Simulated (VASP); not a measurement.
Here is a VASP 6.6.1 calculation.

Contents of INCAR:

```
PREC = Accurate
ENCUT = 600
EDIFF = 1E-6
ISMEAR = 0
SIGMA = 0.01
LREAL = False
LASPH = True
NELM = 120
ALGO = Normal
ISIF = 2
LWAVE = False
LCHARG = False
GGA = PE
NBANDS = 11
GGA_COMPAT = False
```

File KPOINTS:

```
Automatic mesh
0
Gamma
  10 10 10
```

POSCAR

```
MgO
1.0
    0.0000000000      2.1269828781      2.1269828781
    2.1269828781      0.0000000000      2.1269828781
    2.1269828781      2.1269828781      0.0000000000
Mg O
1 1
Direct
    0.0000000000      0.0000000000      0.0000000000
    0.5000000000      0.5000000000      0.5000000000
```

Potentials or basis: VASP PAW PBE potentials, release 64 (Mg, O).

Command:

```sh
$ cat potpaw_PBE.64/Mg/POTCAR potpaw_PBE.64/O/POTCAR > POTCAR
$ mpirun -np 1 vasp_std > vasp.out
```

Predict the band gap on the k mesh.

4.44 eV.

What does it give for the pressure?

-1.0 GPa.

The PBE single point behind this (2 atoms in its input) needed 11 s of wall time on one MPI rank of Intel Xeon 8481C. The host was shared with other jobs, which can slow a run.
